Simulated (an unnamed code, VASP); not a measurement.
Two plane-wave programs on Co

INCAR

```
  PREC = Accurate
  ENCUT = 690
  EDIFF = 1E-6
  ISMEAR = -1
  SIGMA = 0.05
  LREAL = F
  LASPH = T
  NELM = 200
  ALGO = Normal
  ISIF = 2
  LWAVE = F
  LCHARG = F
  ISPIN = 2
  MAGMOM = 1.546
  LORBIT = 11
  LMAXMIX = 4
  GGA = CA
  NBANDS = 18
  GGA_COMPAT = F
```

KPOINTS

```
Automatic mesh
0
Gamma
  16 16 16
```

The input POSCAR:

```
Co
1.0
    2.3418951886      0.0000000000      0.0000000000
    0.0000000000      2.3418951886      0.0000000000
    0.0000000000      0.0000000000      2.3418951886
Co
1
Direct
    0.0000000000      0.0000000000      0.0000000000
```

Input for the unnamed code:

```yaml
crystal:
  lattice:
    - [2.3418951886, 0.0, 0.0]
    - [0.0, 2.3418951886, 0.0]
    - [0.0, 0.0, 2.3418951886]
  atoms:
    - { symbol: Co, position: [0.0, 0.0, 0.0], spin: 1.546 }
hamiltonian:
  xc: lda
  pseudopotentials:
    kind: paw
    paw:
      Co: "pseudopotentials/Co.paw"
basis:
  ecutwfc: 420
  fft_grid_basis: typed
kpoints:
  mp_grid: { grid: [16, 16, 16], shift: [0, 0, 0] }
magnetization:
  spin_polarized: true
scf:
  occupations: { method: fermi_dirac, width: 0.05 }
  lower_state_search: "off"
output:
  stress: true
```

Alike in both runs: task single point; functional LDA; k mesh 16 × 16 × 16; occupations fermi-dirac, width 0.05 eV; collinear spin.

|  | VASP | unnamed code |
| --- | --- | --- |
| version | VASP 6.6.1 | unnamed code |
| potentials or method | VASP PAW LDA potentials, release 64 (Co_sv) | plane waves (420 eV) with PAW, scalar-relativistic |
| plane-wave cutoff (eV) | 690 | 420 |
| valence electrons in the cell | 17 | 17 |

```csv
,VASP,unnamed code,unnamed code less VASP
pressure (GPa),-17.0,-15.3,+1.70
net moment per atom (μB),1.72,1.79,+0.065
size of the moment on the site where the two differ most (μB),1.70,1.79,+0.088
```

The unnamed code warns that its potentials were made for another functional, while VASP's fit it. LDA's correlation is that of Perdew and Zunger in VASP and of Perdew and Wang (1992) in the unnamed code. Site moments also hang on the region over which each program counts them.

Time and hardware:

|  | unnamed code | VASP |
| --- | --- | --- |
| wall time | 2.8 s | not given |
| run on | 2 threads | 1 core |
| processor | Arm Neoverse V2 | Intel Xeon 6975P-C (Granite Rapids) |
| launch command | not recorded | `mpirun -np 1 vasp_std > vasp.out` |

Each run was timed once on a shared host, so it is rough. A time includes anything else that the run computed. The unnamed code was a development build.
